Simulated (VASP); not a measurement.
A run of VASP 6.6.1 is set up as follows.

File INCAR:

```
SYSTEM = MgB2
PREC = Accurate
ENCUT = 600
EDIFF = 1E-8
ISMEAR = -1
SIGMA = 0.05
LREAL = .False.
LASPH = .True.
NELM = 60
ALGO = Normal
ISIF = 3
LWAVE = .False.
LCHARG = .True.
GGA = PE
NBANDS = 11
IBRION = 6
NFREE = 2
POTIM = 0.015
NSW = 1
```

The input KPOINTS:

```
regular mesh
0
Gamma
  7 7 6
  0 0 0
```

POSCAR

```
MgB2
1.0
    3.0850000000      0.0000000000      0.0000000000
   -1.5425000000      2.6716883707      0.0000000000
    0.0000000000      0.0000000000      3.5230000000
Mg B
1 2
Direct
    0.0000000000      0.0000000000      0.0000000000
    0.6666666667      0.3333333333      0.5000000000
    0.3333333333      0.6666666667      0.5000000000
```

Potentials or basis: VASP PAW PBE potentials, release 64 (Mg, B).

Command:

```bash
$ cat potpaw_PBE.64/Mg/POTCAR potpaw_PBE.64/B/POTCAR > POTCAR
$ mpirun -np 1 vasp_std > vasp.out
```

Q: Predict the Voigt bulk modulus.

A: 149 GPa.

Q: Predict the highest phonon frequency at Γ.

A: 678 cm⁻¹.

Elastic tensor in Voigt notation (GPa, in the Cartesian axes of the cell as first typed):
```
395  68  38   0   0   0
 68 395  38   0   0   0
 38  38 257   0   0   0
  0   0   0  72   0   0
  0   0   0   0  72   0
  0   0   0   0   0 164
```

On the elastic constants: the pressures along x, y and z are −2.1, −2.1 and 0.14 GPa, from OUTCAR's first "in kB" line. With IBRION = 6, VASP's tables follow a convention in which the nine constants of the upper-left block (C11, C12, …, C33) lack the cell's pressure, while stability, moduli and sound speeds follow from the slopes of stress against strain, which include it. So each of those nine had the mean of the pressures along its two axes added, and the others, such as C44, are unchanged. For a stress that isn't hydrostatic this is approximate, and the constants may still be off by about 2.3 GPa. That makes C11 395 GPa in place of 398, and the Voigt bulk modulus 149 GPa in place of 150.

Caveat: the cell is under stress, which shifts elastic constants.

Run time: the PBE elastic-constant run behind this (3 atoms in its input) needed 8.6 min of wall time on one MPI rank of Intel Xeon 8259CL. The host was shared with other jobs, which can slow a run.
